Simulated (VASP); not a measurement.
# Ba8Zr8HO23 (a cell with a defect): single point with PBEsol

The system is Ba8Zr8HO23 (a cell with a defect).

```
CELL_PARAMETERS angstrom
8.36196 0.00000 0.00000
0.00000 8.36196 0.00000
0.00000 0.00000 8.36196
ATOMIC_POSITIONS crystal
Ba 0.99854 0.00276 0.00072
Ba 0.99584 0.99715 0.50314
Ba 0.99964 0.50076 0.99985
Ba 0.99575 0.50461 0.49971
Ba 0.49805 0.00215 0.99974
Ba 0.50164 0.99859 0.49979
Ba 0.49761 0.50173 0.99887
Ba 0.50328 0.50439 0.49634
Zr 0.24890 0.25067 0.24547
Zr 0.24966 0.25132 0.75404
Zr 0.24872 0.75117 0.25029
Zr 0.25028 0.75029 0.74864
Zr 0.75000 0.25015 0.25094
Zr 0.74921 0.25157 0.74936
Zr 0.74918 0.75043 0.24857
Zr 0.74989 0.75105 0.75099
O 0.25069 0.24967 0.99979
O 0.25508 0.75348 0.99919
O 0.24052 0.74876 0.49976
O 0.74687 0.24516 0.00043
O 0.75175 0.25994 0.49986
O 0.74254 0.75779 0.99978
O 0.75553 0.74467 0.49980
O 0.00152 0.27397 0.25427
O 0.00139 0.21861 0.75001
O 0.99965 0.72239 0.24403
O 0.00038 0.77207 0.75704
O 0.49961 0.22011 0.25737
O 0.50085 0.27225 0.74452
O 0.50078 0.77150 0.25648
O 0.50097 0.72197 0.74369
O 0.22853 0.99963 0.25515
O 0.28097 0.00066 0.74230
O 0.28094 0.49905 0.24963
O 0.22610 0.49868 0.74524
O 0.77769 0.99944 0.25600
O 0.72855 0.99945 0.74308
O 0.72868 0.50005 0.24238
O 0.77870 0.50057 0.75568
H 0.24440 0.25577 0.49975
```

```json
{
 "Program": "VASP 6.6.1",
 "Task": "single point",
 "Functional": "PBEsol",
 "Potentials or basis": "VASP PAW PBE potentials, release 64 (Ba_sv, Zr_sv, O, H)",
 "Cutoff": "520 eV",
 "k mesh": "1 × 1 × 1, shifted",
 "Occupations": "fermi-dirac, width 0.05 eV",
 "Spin": "no spin polarisation",
 "Dipole correction": "no",
 "Charge": "-1",
 "Further INCAR settings": "LREAL = Auto; ALGO = Normal; EDIFF = 1e-06; NBANDS = 184; ISYM = -1; NELECT = 316.0"
}
```

```
Largest force : 0.103 eV/Å
```

Forces on the atoms (eV/Å):
```
Ba  -0.006 -0.047  0.012
Ba   0.024 -0.007 -0.011
Ba   0.006 -0.002  0.000
Ba   0.021 -0.018  0.001
Ba   0.041 -0.033  0.006
Ba   0.021 -0.013 -0.007
Ba   0.042  0.003 -0.007
Ba  -0.001 -0.027  0.007
Zr   0.024 -0.027 -0.003
Zr   0.033 -0.015  0.006
Zr   0.013 -0.010 -0.013
Zr  -0.009 -0.009  0.008
Zr   0.004 -0.004 -0.005
Zr   0.015 -0.015  0.007
Zr   0.007  0.004 -0.003
Zr   0.013 -0.003  0.004
O   -0.001  0.000 -0.003
O   -0.006 -0.020  0.002
O    0.033 -0.003 -0.006
O    0.019  0.009 -0.007
O    0.001 -0.032  0.010
O    0.014 -0.016  0.001
O   -0.016  0.014  0.001
O    0.006 -0.035  0.007
O    0.014  0.098 -0.028
O    0.020  0.055  0.006
O    0.009 -0.020 -0.005
O   -0.028  0.084 -0.011
O   -0.058 -0.023 -0.007
O   -0.031 -0.019 -0.021
O   -0.020  0.057  0.008
O    0.021  0.052  0.004
O   -0.091  0.028  0.014
O   -0.090 -0.020  0.027
O    0.034  0.003 -0.008
O   -0.051  0.018 -0.009
O    0.014  0.032  0.020
O    0.016 -0.012  0.008
O   -0.063 -0.016 -0.007
H    0.009 -0.009  0.002
```

Levels at points of the mesh, in eV from the Fermi level:
| k point | band 155 | band 156 | band 157 | band 158 | band 159 | band 160 | band 161 | band 162 |
| --- | --- | --- | --- | --- | --- | --- | --- | --- |
| (0.25, 0.25, 0.25) | -4.07 | -4.03 | -3.99 | -0.10 | 0.11 | 0.19 | 0.26 | 0.32 |

It took 8.5 min on 1 thread of Intel(R) Xeon(R) Platinum 8259CL CPU @ 2.50GHz (Skylake/Cascade Lake) (shared host), peak memory 0.61 GiB.

Caveat: the cell carries a net charge on a neutralising background, which shifts energy and pressure; the cell is charged against a uniform background, so pressure and absolute levels hang on convention; the PAW data sets were made with another functional, which shifts forces and pressure a little; spin-orbit coupling is left out, which moves the levels of the heavy elements.
